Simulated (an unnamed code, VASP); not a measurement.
## TaH: VASP beside the unnamed code

INCAR

```
SYSTEM = TaH
PREC = Accurate ; ENCUT = 600
EDIFF = 1E-6 ; ISMEAR = 0
SIGMA = 0.1 ; LREAL = .False.
LASPH = .True. ; NELM = 100
ALGO = Normal ; ISIF = 3
LWAVE = .False. ; LCHARG = .False.
GGA = PE ; IBRION = 2
NSW = 100 ; EDIFFG = -0.01
```

File KPOINTS:

```
regular mesh
0
Gamma
  18 18 18
  0 0 0
```

Contents of POSCAR:

```
TaH
1.0
   -1.7172898423      1.7172898423      1.7647993527
    1.7172898423     -1.7172898423      1.7647993527
    1.7172898423      1.7172898423     -1.7647993527
Ta H
1 1
Direct
    0.0000000000      0.0000000000      0.0000000000
    0.2500000000      0.7500000000      0.5000000000
```

Input for the unnamed code:

```yaml
crystal:
  lattice:
    - [-1.7172898423, 1.7172898423, 1.7647993527]
    - [1.7172898423, -1.7172898423, 1.7647993527]
    - [1.7172898423, 1.7172898423, -1.7647993527]
  atoms:
    - { symbol: Ta, position: [0.0, 0.0, 0.0] }
    - { symbol: H, position: [0.25, 0.75, 0.5] }
basis:
  ecutwfc: 420
kpoints:
  mp_grid: { grid: [18, 18, 18] }
hamiltonian:
  xc: pbe
scf:
  occupations: { method: gaussian, width: 0.1 }
output:
  forces: true
  stress: true
  eigenvalues: true
relax:
  adjacent_minimum: "off"
  f_tol: 0.01
  max_steps: 80
  cell: { stress_tol: 0.05 }
```

Alike in both runs: task relaxation of cell and atoms; functional PBE; k mesh 18 × 18 × 18; occupations gaussian, width 0.1 eV; no spin polarisation.

|  | VASP | unnamed code |
| --- | --- | --- |
| version | VASP 6.6.1 | unnamed code |
| potentials or method | VASP PAW PBE potentials, release 64 (Ta_pv, H) | scalar-relativistic, plane waves, PAW |
| plane-wave cutoff (eV) | 600 | 420 |
| valence electrons in the cell | 12 | 14 |

```csv
,VASP,unnamed code,unnamed code less VASP
"gap on the k mesh at the Fermi level, each at its own relaxed structure (eV)",none,none,-
relaxed volume (Å³/atom),10.38,10.37,-0.009
relaxed length of the cell vector where the two differ most in proportion (Å),2.999,2.998,-0.0008
```

A gap of «none» marks a metal or a gap that the smearing closes. VASP's potentials hold 12 valence electrons a cell and the unnamed code's 14, so a difference there can come from the potentials and not from the codes.

Neither program's run includes spin-orbit coupling.

How long it took:

- unnamed code: 53 s of wall time on 1 thread of an AMD EPYC 7R43 (Zen 3), started by `dft run input.yaml --threads 1 --pin off --max-ram 2560MiB --backend cpu --events-out ev --progress --plain --runs-dir out`.

Each time is that of a single run on a host shared with other jobs, which can slow it. The unnamed code's time covers its whole relaxation, of 5 steps. The unnamed code was a development build.
